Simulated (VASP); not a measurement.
# B6N (I-4m2) in VASP: single point with PBE

Aim: the single point of B6N with PBE.

Program: VASP 6.6.1. These are calculated values, not measurements. Logs are shortened: lines on timing, memory, paths and dates and some standing lists are left out, and cuts for length are marked.

### Step 1. The cell of the first run

The structure is tetragonal, space group I-4m2 (No. 119). Conventional cell: a = 4.099 Å, b = 4.099 Å, c = 6.231 Å, α = 90.00°, β = 90.00°, γ = 90.00°. B (site symmetry 2) has 9 B at 1.74 to 2.60 Å and 2 N at 2.14 Å within 2.6 Å. Within 2.2 Å of B (site symmetry 2mm) lie 5 B at 1.65 to 1.86 Å and 2 N at 2.18 Å. N (site symmetry -4m2) has 12 B at 2.14 to 2.18 Å within 2.8 Å.

The cell was generated, and may not be a known phase.

### Step 2. Single point, PBE

Input file INCAR:

```
PREC = Accurate ; ENCUT = 600
EDIFF = 1E-6 ; ISMEAR = 0
SIGMA = 0.2 ; LREAL = False
LASPH = True ; NELM = 120
ALGO = Normal ; ISIF = 2
LWAVE = False ; LCHARG = False
GGA = PE ; NBANDS = 20
GGA_COMPAT = False
```

Input file KPOINTS:

```
regular mesh
0
Gamma
  5 5 5
```

Input file POSCAR:

```
B6N
1.0
   -2.0493322157      2.0493322157      3.1154843880
    2.0493322157     -2.0493322157      3.1154843880
    2.0493322157      2.0493322157     -3.1154843880
B N
6 1
Direct
    0.7882804957      0.7882804957      0.5765609913
    0.2117195043      0.2117195043      0.4234390087
    0.2117195043      0.7882804957      0.0000000000
    0.7882804957      0.2117195043      0.0000000000
    0.6321857842      0.6321857842      0.0000000000
    0.3678142158      0.3678142158      0.0000000000
    0.2500000000      0.7500000000      0.5000000000
```

Potentials or basis: VASP PAW PBE potentials, release 64 (B, N).

On the command line:

```
$ cat potpaw_PBE.64/B/POTCAR potpaw_PBE.64/N/POTCAR > POTCAR
$ mpirun -np 1 vasp_std > vasp.out
```

OUTCAR:

```text
PREC = Accurate
   ENCUT = 600
   EDIFF = 1E-6
   ISMEAR = 0
   LREAL = False
   LASPH = True
   NELM = 120
   ISIF = 2
   GGA = PE

 ion  position               nearest neighbor table
   1  0.788  0.788  0.577-   3 1.74   4 1.74   5 1.86   6 1.86
   2  0.212  0.212  0.423-   3 1.74   4 1.74   6 1.86   5 1.86
   3  0.212  0.788  0.000-   1 1.74   2 1.74   5 1.86   6 1.86
   4  0.788  0.212  0.000-   1 1.74   2 1.74   5 1.86   6 1.86
   5  0.632  0.632  0.000-   6 1.65   1 1.86   2 1.86   3 1.86   4 1.86
   6  0.368  0.368  0.000-   5 1.65   2 1.86   1 1.86   3 1.86   4 1.86
   7  0.250  0.750  0.500-

  LATTYP: Found a body centered tetragonal cell.
 ALAT       =     4.0986644314
 C/A-ratio  =     1.5202436990

  Lattice vectors:

 A1 = (  -2.0493322157,   2.0493322157,   3.1154843880)
 A2 = (   2.0493322157,  -2.0493322157,   3.1154843880)
 A3 = (   2.0493322157,   2.0493322157,  -3.1154843880)

Analysis of symmetry for initial positions (statically):
=====================================================================
 Subroutine PRICEL returns:
 Original cell was already a primitive cell.

 Routine SETGRP: Setting up the symmetry group for a
 body centered tetragonal supercell.

 Subroutine GETGRP returns: Found  8 space group operations
 (whereof  8 operations were pure point group operations)
 out of a pool of 16 trial point group operations.

The static configuration has the point symmetry D_2d.

Analysis of symmetry for dynamics (positions and initial velocities):
=====================================================================
 Subroutine PRICEL returns:
 Original cell was already a primitive cell.

 Routine SETGRP: Setting up the symmetry group for a
 body centered tetragonal supercell.

 Subroutine GETGRP returns: Found  8 space group operations
 (whereof  8 operations were pure point group operations)
 out of a pool of 16 trial point group operations.

The dynamic configuration has the point symmetry D_2d.

 Subroutine INISYM returns: Found  8 space group operations
 (whereof  8 operations are pure point group operations),
 and found     1 'primitive' translations

----------------------------------------------------------------------------------------

                                     Primitive cell

  volume of cell :      52.3372

  direct lattice vectors                    reciprocal lattice vectors
    -2.049332216  2.049332216  3.115484388     0.000000000  0.243981916  0.160488687
     2.049332216 -2.049332216  3.115484388     0.243981916  0.000000000  0.160488687
     2.049332216  2.049332216 -3.115484388     0.243981916  0.243981916  0.000000000

  length of vectors
     4.255087312  4.255087312  4.255087312     0.292033892  0.292033892  0.345042534

  position of ions in fractional coordinates (direct lattice)
     0.788280496  0.788280496  0.576560991
     0.211719504  0.211719504  0.423439009
     0.211719504  0.788280496  0.000000000
     0.788280496  0.211719504  0.000000000
     0.632185784  0.632185784  0.000000000
     0.367814216  0.367814216  0.000000000
     0.250000000  0.750000000  0.500000000

  ion indices of the primitive-cell ions
   primitive index   ion index
                 1           1
                 2           2
                 3           3
                 4           4
                 5           5
                 6           6
                 7           7

----------------------------------------------------------------------------------------

 KPOINTS: regular mesh

Automatic generation of k-mesh.
 Grid dimensions read from file:
 generate k-points for:    5    5    5

 Generating k-lattice:

  Cartesian coordinates                     Fractional coordinates (reciprocal lattice)
     0.000000000  0.048796383  0.032097737     0.200000000 -0.000000000  0.000000000
     0.048796383  0.000000000  0.032097737    -0.000000000  0.200000000  0.000000000
     0.048796383  0.048796383  0.000000000     0.000000000  0.000000000  0.200000000

  Length of vectors
     0.058406778  0.058406778  0.069008507

  Shift w.r.t. Gamma in fractional coordinates (k-lattice)
     0.000000000  0.000000000  0.000000000

 Subroutine IBZKPT returns following result:
 ===========================================

 Found     18 irreducible k-points:

 Following reciprocal coordinates:
            Coordinates               Weight
  0.000000  0.000000  0.000000      1.000000
  0.200000  0.000000 -0.000000      8.000000
  0.400000  0.000000 -0.000000      8.000000
  0.200000  0.200000 -0.000000      8.000000
  0.400000  0.200000 -0.000000     16.000000
 -0.400000  0.200000  0.000000     16.000000
[... 10 lines left out ...]
 -0.400000  0.400000  0.400000      4.000000
 -0.400000 -0.400000  0.400000      2.000000
   k-points           NKPTS =     18   k-points in BZ     NKDIM =     18   number of bands    NBANDS=     20
   number of dos      NEDOS =    301   number of ions     NIONS =      7
   total plane-waves  NPLWV =  46656
   dimension x,y,z NGX =    36 NGY =   36 NGZ =   36
   dimension x,y,z NGXF=    72 NGYF=   72 NGZF=   72
   ions per type =               6   1
   NGX,Y,Z   is equivalent  to a cutoff of  14.07, 14.07, 14.07 a.u.
   NGXF,Y,Z  is equivalent  to a cutoff of  28.13, 28.13, 28.13 a.u.
 SYSTEM =  unknown system
   PREC   = accura    normal or accurate (medium, high low for compatibility)
   ISTART =      0    job   : 0-new  1-cont  2-samecut
   ICHARG =      2    charge: 1-file 2-atom 10-const
   ISPIN  =      1    spin polarized calculation?
   LNONCOLLINEAR =      F non collinear calculations
   LSORBIT =      F    spin-orbit coupling
   LASPH  =      T    aspherical Exc in radial PAW
   ENCUT  =  600.0 eV  44.10 Ry    6.64 a.u.   8.50  8.50  8.50*2*pi/ulx,y,z
   NELM   =    120;   NELMIN=  2; NELMDL= -5     # of ELM steps
   EDIFF  = 0.1E-05   stopping-criterion for ELM
   LREAL  =      F    real-space projection
[... 7 lines left out ...]
   TEBEG  =    0.0;   TEEND  =   0.0 temperature during run
   PSTRESS=    0.0 pullay stress
   NELECT =      23.0000    total number of electrons
   NUPDOWN=      -1.0000    fix difference up-down
   EMIN   =  10.00;   EMAX   =-10.00  energy-range for DOS
   EFERMI =   0.00;   METHOD = LEGACY
   ISMEAR =     0;   SIGMA  =   0.20  broadening in eV -4-tet -1-fermi 0-gaus
   EFERMI_NEDOS =   21; number of points for ismear=-14 and -15
   IALGO  =     38    algorithm
   IMIX   =      4    mixing-type and parameters
     AMIX     =   0.40;   BMIX     =  1.00
     AMIX_MAG =   1.60;   BMIX_MAG =  1.00
  volume/ion in A,a.u.               =       7.48        50.46
  Fermi-wavevector in a.u.,A,eV,Ry     =   1.244650  2.352048 21.077524  1.549154
  Thomas-Fermi vector in A             =   2.378908
   LORBIT       =      0    0 simple, 1 ext, 2 COOP (PROOUT), +10 PAW based schemes
   GGA     = PE    functional components
   LHFCALC =     F    Hartree Fock is set to
   AEXX    =    0.0000 exact exchange contribution
   IVDW    =     0    specifies the selected vdW correction
   LEPSILON=     F    determine dielectric tensor
   LRPA    =     F    only Hartree local field effects (RPA)
 non-spin polarized calculation
 Gauss-broadening in eV      SIGMA  =   0.20
  energy-cutoff  :      600.00
  volume of cell :       52.34
 maximum number of plane-waves:      1769
 NGX is ok and might be reduce to    36

 number of electron      23.0000000 magnetization

 Free energy of the ion-electron system (eV)
  ---------------------------------------------------
  ext. energy  EPLUGINS =         0.00000000
  ---------------------------------------------------
  free energy    TOTEN  =       -37.94935604 eV

  energy without entropy =      -37.90852728  energy(sigma->0) =      -37.92894166

 E-fermi :   6.4416     XC(G=0): -11.8030

 val. band max:        6.3842879540   @ k =  -0.4000   0.4000   0.0000
 cond. band min:       6.4834908816   @ k =  -0.2000   0.4000   0.2000
 fundamental gap:      0.0992029276
 Fermi energy:         6.4416151103

 k-point     1 :       0.0000    0.0000    0.0000
  band No.  band energies     occupation
      1     -11.4604      2.00000
      2      -4.9786      2.00000
      3      -2.5024      2.00000
      4      -1.5411      2.00000
      5      -0.8136      2.00000
      6      -0.8136      2.00000
[... 12 lines left out ...]
     19      14.4134      0.00000
     20      17.0862      0.00000

 k-point     2 :       0.2000    0.0000   -0.0000
  band No.  band energies     occupation
      1     -11.1840      2.00000
      2      -5.7171      2.00000
      3      -3.3763      2.00000
      4      -1.6095      2.00000
      5      -1.2218      2.00000
      6      -0.4749      2.00000
[... 12 lines left out ...]
     19      12.9367      0.00000
     20      15.2894      0.00000

 k-point     3 :       0.4000    0.0000   -0.0000
  band No.  band energies     occupation
      1     -10.5690      2.00000
      2      -7.0220      2.00000
      3      -4.1451      2.00000
      4      -1.6708      2.00000
      5      -1.5727      2.00000
      6      -0.0014      2.00000
[... 12 lines left out ...]
     19      12.7573      0.00000
     20      14.7620      0.00000

 k-point     4 :       0.2000    0.2000   -0.0000
  band No.  band energies     occupation
      1     -10.7823      2.00000
      2      -6.4573      2.00000
      3      -4.2683      2.00000
      4      -1.7032      2.00000
      5      -1.4915      2.00000
      6      -0.3614      2.00000
[... 291 lines left out ...]
 k-point    17 :      -0.4000    0.4000    0.4000
  band No.  band energies     occupation
      1      -9.9930      2.00000
      2      -7.7847      2.00000
      3      -4.7182      2.00000
      4      -2.5768      2.00000
      5      -2.0272      2.00000
      6       0.4004      2.00000
[... 12 lines left out ...]
     19      13.4366      0.00000
     20      13.7819      0.00000

 k-point    18 :      -0.4000   -0.4000    0.4000
  band No.  band energies     occupation
      1     -10.2339      2.00000
      2      -7.6252      2.00000
      3      -3.5480      2.00000
      4      -2.6684      2.00000
      5      -2.6684      2.00000
      6      -0.6402      2.00000
[... 12 lines left out ...]
     19      12.9570      0.00000
     20      14.4180      0.00000

------------------------ aborting loop because EDIFF is reached ----------------------------------------

  FORCE on cell =-STRESS in cart. coord.  units (eV):
  Direction    XX          YY          ZZ          XY          YZ          ZX
  --------------------------------------------------------------------------------------
  -------------------------------------------------------------------------------------
  Total       -0.0535571     -0.0535571      0.0677923      0.0000000     -0.0000000      0.0000000
  in kB       -1.6395225     -1.6395225      2.0752990      0.0000000     -0.0000000      0.0000000
  external PRESSURE =      -0.4012487 kB  Pullay stress =       0.0000000 kB

 VOLUME and BASIS-vectors are now :
 -----------------------------------------------------------------------------
  energy-cutoff  :      600.00
  volume of cell :       52.34
      direct lattice vectors                 reciprocal lattice vectors
    -2.049332216  2.049332216  3.115484388     0.000000000  0.243981916  0.160488687
     2.049332216 -2.049332216  3.115484388     0.243981916  0.000000000  0.160488687
     2.049332216  2.049332216 -3.115484388     0.243981916  0.243981916  0.000000000

 POSITION                                       TOTAL-FORCE (eV/Angst)
 -----------------------------------------------------------------------------------
      1.18157      1.18157      3.11548        -0.009139     -0.009139     -0.000000
      0.86777      0.86777     -0.00000         0.009139      0.009139      0.000000
      1.18157     -1.18157      3.11548        -0.009139      0.009139     -0.000000
     -1.18157      1.18157      3.11548         0.009139     -0.009139     -0.000000
      0.00000      0.00000      3.93913        -0.000000     -0.000000      0.019346
      0.00000      0.00000      2.29184        -0.000000     -0.000000     -0.019346
      2.04933      0.00000      1.55774        -0.000000      0.000000     -0.000000
 -----------------------------------------------------------------------------------
    total drift:                               -0.000000      0.000000      0.000000

  FREE ENERGIE OF THE ION-ELECTRON SYSTEM (eV)
  ---------------------------------------------------
  free  energy   TOTEN  =       -37.9493560411 eV

  energy  without entropy=      -37.9085272774  energy(sigma->0) =      -37.92894166
```

It took 20 s on 1 thread of Intel Xeon 8481C, shared host; peak memory 0.19 GiB.

Results:

```
Free energy            : -37.9494 eV
Pressure               : 0.0 GPa
Largest force          : 0.019 eV/Å
Band gap on the k mesh : zero (an odd number of electrons rules out a gap without spin polarisation)
```

Forces on the atoms (eV/Å):
```
B   -0.009 -0.009  0.000
B    0.009  0.009  0.000
B   -0.009  0.009  0.000
B    0.009 -0.009  0.000
B    0.000  0.000  0.019
B    0.000  0.000 -0.019
N    0.000  0.000  0.000
```

Stress tensor (GPa, compression positive):
```
-0.16  0.00  0.00
 0.00 -0.16  0.00
 0.00  0.00  0.21
```

Caveat: the k points lie up to 0.37 Å⁻¹ apart, too coarse for converged energies and pressures of a metal; an odd number of electrons without spin polarisation forces a metal; a magnetic or distorted state may lie lower.

The gap in the log of VASP goes by the Fermi energy; the results here count the filled bands.